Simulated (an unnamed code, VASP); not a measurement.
# Two plane-wave programs on Mg

INCAR

```
ALGO = Normal ; EDIFF = 1E-7
ENCUT = 520 ; GGA = CA
ISIF = 2 ; ISMEAR = -1
LASPH = T ; LCHARG = F
LREAL = F ; LWAVE = F
NBANDS = 9 ; NELM = 100
PREC = Accurate ; SIGMA = 0.1
```

File KPOINTS:

```
k-points
0
Gamma
  9 9 9
```

File POSCAR:

```
Mg
1.0
    0.0000000000      3.2547627305      3.2547627305
    3.2547627305      0.0000000000      3.2547627305
    3.2547627305      3.2547627305      0.0000000000
Mg
2
Direct
    0.1250000000      0.1250000000      0.1250000000
    0.8750000000      0.8750000000      0.8750000000
```

Input for the unnamed code:

```yaml
crystal:
  lattice:
    - [0.0, 3.2547627305, 3.2547627305]
    - [3.2547627305, 0.0, 3.2547627305]
    - [3.2547627305, 3.2547627305, 0.0]
  atoms:
    - { symbol: Mg, position: [0.125, 0.125, 0.125] }
    - { symbol: Mg, position: [0.875, 0.875, 0.875] }
hamiltonian:
  xc: lda
  pseudopotentials:
    kind: paw
    paw:
      Mg: "pseudopotentials/Mg.paw"
basis:
  ecutwfc: 420
  fft_grid_basis: typed
kpoints:
  mp_grid: { grid: [9, 9, 9], shift: [0, 0, 0] }
magnetization:
  spin_polarized: false
scf:
  occupations: { method: fermi_dirac, width: 0.1 }
  lower_state_search: "off"
output:
  stress: true
```

Alike in both runs: task single point; functional LDA; k mesh 9 × 9 × 9; occupations fermi-dirac, width 0.1 eV; no spin polarisation.

```csv
,VASP,unnamed code
version,VASP 6.6.1,unnamed code
potentials or method,"VASP PAW LDA potentials, release 64 (Mg), cutoff 520 eV","plane waves (420 eV) with PAW, scalar-relativistic"
valence electrons in the cell,4,20
```

The unnamed code gave:

| Quantity | Value |
| --- | --- |
| pressure (GPa) | 1.3 |

Q: Which values does VASP return?

A: Pressure (GPa): 1.2.

LDA's correlation is that of Perdew and Zunger in VASP and of Perdew and Wang (1992) in the unnamed code. VASP's potentials hold 4 valence electrons a cell and the unnamed code's 20, so a difference there can come from the potentials and not from the codes.

Cost of the runs:

- unnamed code: 0.56 s of wall time on 2 threads of an Intel Xeon Platinum 8559C (Emerald Rapids), started by `dft run input.yaml --threads 2 --pin off --max-ram 5120MiB --backend cpu --events-out ev --progress --plain --runs-dir out`.

Each time is that of a single run on a host shared with other jobs, which can slow it. A time includes anything else that the run computed. The unnamed code was a development build. These times show the scale of the cost.
